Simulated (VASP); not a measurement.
## GaN: single point with PBE+D3(BJ)

System: GaN, a slab with vacuum.

```
Ga N
1.0
     3.15200    0.00000    0.00000
    -1.57600    2.72971    0.00000
     0.00000    0.00000   28.00000
Ga N
1 1
Direct
  0.33333 0.66667 0.51530
  0.66667 0.33333 0.48470
```

```json
{
  "Program": "VASP 6.6.1",
  "Task": "single point",
  "Functional": "PBE",
  "Dispersion": "D3(BJ)",
  "Potentials or basis": "VASP PAW PBE potentials, release 64 (Ga_d, N)",
  "Cutoff": "520 eV",
  "k mesh": "12 × 12 × 1",
  "Occupations": "gaussian, width 0.02 eV",
  "Spin": "no spin polarisation",
  "Dipole correction": "yes",
  "Further INCAR settings": "ALGO = Normal; EDIFF = 1e-06; NBANDS = 16; NELMDL = -8"
}
```

```
Largest force              : 4.218 eV/Å
Band gap on the k mesh     : 0.36 eV
Dispersion energy per atom : -0.090 eV
```

Forces in eV/Å, atoms in the order of the input:
```
Ga   0.000  0.000 -4.218
N    0.000  0.000  4.218
```

Levels at points of the mesh, in eV from the valence-band top:
```tsv
k point	band 7	band 8	band 9	band 10	band 11	band 12
(0.00, 0.00, 0.00)	-4.77	0.00	0.00	0.36	2.81	3.36
(0.50, 0.00, 0.00)	-5.66	-1.75	-1.24	1.16	3.85	7.15
```

It took 120 s on 1 thread of Intel Xeon 8481C, on a shared host, peak memory 0.35 GiB.

Caveat: semilocal functionals underestimate gaps, and a narrow one can read as zero.
